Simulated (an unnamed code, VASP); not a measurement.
**WS2 in VASP and in the unnamed code**

File INCAR:

```
PREC = Accurate ; ENCUT = 520
EDIFF = 1E-6 ; ISMEAR = 0
SIGMA = 0.05 ; LREAL = F
LASPH = T ; NELM = 80
ALGO = Normal ; ISIF = 2
LWAVE = F ; LCHARG = F
GGA = PS ; IVDW = 12
NBANDS = 20
```

The input KPOINTS:

```
regular mesh
0
Gamma
  12 12 12
```

File POSCAR:

```
WS2
1.0
    1.6071000000      0.9278596176      5.8426271004
   -1.6071000000      0.9278596176      5.8426271004
    0.0000000000     -1.8557192352      5.8426271004
W S
1 2
Direct
    0.9993605138      0.9993605138      0.9993605138
    0.7554704513      0.7554704513      0.7554704513
    0.5764690349      0.5764690349      0.5764690349
```

Input for the unnamed code:

```yaml
crystal:
  lattice:
    - [1.6071, 0.9278596176, 5.8426271004]
    - [-1.6071, 0.9278596176, 5.8426271004]
    - [0.0, -1.8557192352, 5.8426271004]
  atoms:
    - { symbol: W, position: [0.9993605138, 0.9993605138, 0.9993605138] }
    - { symbol: S, position: [0.7554704513, 0.7554704513, 0.7554704513] }
    - { symbol: S, position: [0.5764690349, 0.5764690349, 0.5764690349] }
basis:
  ecutwfc: 420
kpoints:
  mp_grid: { grid: [12, 12, 12] }
hamiltonian:
  xc: pbesol
  pseudopotentials: { kind: paw, paw: { folder: soft_1 } }
  dispersion: d3bj
scf:
  occupations: { method: gaussian, width: 0.05 }
output:
  forces: true
  stress: true
  eigenvalues: true
```

Alike in both runs: task single point; functional PBEsol; dispersion D3(BJ); k mesh 12 × 12 × 12; occupations gaussian, width 0.05 eV; no spin polarisation.

```csv
,VASP,unnamed code
version,VASP 6.6.1,unnamed code
potentials or method,"VASP PAW PBE potentials, release 64 (W_sv, S)","scalar-relativistic, plane waves, PAW"
plane-wave cutoff (eV),520,420
valence electrons in the cell,26,26
```

```csv
,VASP,unnamed code,unnamed code less VASP
gap on the k mesh at the Fermi level (eV),0.76,0.74,-0.020
least direct gap on the mesh (eV),1.70,1.69,-0.003
pressure (GPa),-9.4,-9.5,-0.10
"traceless stress, the component that is largest in VASP (GPa)",2.98,2.93,-0.049
rms of the force components (eV/Å),0.291,0.298,+0.0069
```

VASP's potentials were made for PBE, not for PBEsol, and the unnamed code warns of the same on its side. Atom by atom the forces differ by 0.007 eV/Å (rms over components).

Neither program's run includes spin-orbit coupling.

How long it took:

- unnamed code: 32 s of wall time on 1 thread of an Arm Neoverse N1, started by `dft run input.yaml --threads 1 --pin off --max-ram 2048MiB --backend cpu --events-out ev --progress --plain --runs-dir out`.

Each time is that of a single run on a shared host, so it is rough. A run may also have computed things that aren't shown. The unnamed code was a development build.
